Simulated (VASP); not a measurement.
A run of VASP 6.6.1 is set up as follows.

The input INCAR:

```
SYSTEM = ZrS2
  PREC = Accurate
  ENCUT = 520
  EDIFF = 1E-6
  ISMEAR = -1
  SIGMA = 0.146
  LREAL = Auto
  LASPH = .True.
  NELM = 100
  ALGO = Normal
  ISIF = 2
  LWAVE = .False.
  LCHARG = .False.
  GGA = PS
  NBANDS = 114
```

Contents of KPOINTS:

```
Automatic mesh
0
Gamma
  2 2 2
  0 0 0
```

POSCAR

```
ZrS2
1.0
    0.0000000000      6.2361340000      6.2361340000
    6.2361340000      0.0000000000      6.2361340000
    6.2361340000      6.2361340000      0.0000000000
Zr S
8 16
Direct
    0.0067169018      0.0118476447     -0.0227795779
   -0.0202983932      0.0271564883      0.4862914267
    0.0051395624      0.4910760417      0.0023732652
   -0.0043831643      0.5195488102      0.5104329060
    0.5033958539     -0.0133326192      0.0116124830
    0.5278018401     -0.0098623602      0.4637854158
    0.4544376372      0.5070514841      0.0195667701
    0.5133766369      0.4740957298      0.4951300758
    0.1465831235      0.1198268030      0.1456001427
    0.3808959205      0.3888952675      0.3795529410
    0.0776205258      0.1683047542      0.6411669473
    0.4055037143      0.3549799443      0.8648211376
    0.1390090399      0.6302669250      0.0939200473
    0.3549172452      0.8690176478      0.3719677127
    0.1373403779      0.6213508241      0.6409331486
    0.3377702436      0.8763350018      0.8919337686
    0.6037559488      0.1468329577      0.1367746428
    0.8632708983      0.4048817745      0.3522371392
    0.5714339204      0.1289407027      0.6422659455
    0.8995833797      0.3645767554      0.8736859246
    0.6082139191      0.6444580088      0.1078826241
    0.8878998591      0.8883724275      0.3573761404
    0.6375582212      0.5819927057      0.6423663282
    0.8638616489      0.9106095219      0.8467411059
```

Potentials or basis: VASP PAW PBE potentials, release 64 (Zr_sv, S).

The run is started by

```bash
$ cat potpaw_PBE.64/Zr_sv/POTCAR potpaw_PBE.64/S/POTCAR > POTCAR
$ mpirun -np 1 vasp_std > vasp.out
```

Q: Estimate the largest force.

A: 2.993 eV/Å.

Q: Estimate the pressure.

A: 0.7 GPa.

Stress tensor (GPa, compression positive):
```
 0.33  0.44 -1.38
 0.44  0.74 -0.89
-1.38 -0.89  1.08
```

Caveat: the k points lie up to 0.44 Å⁻¹ apart; the PAW data sets were made with another functional, which shifts forces and pressure a little.

Time and hardware: the PBEsol single point behind this (24 atoms in its input) needed 15 min (wall time) on one MPI rank of AMD EPYC 9R45 (Zen 5). The host was shared, so the time is rough.
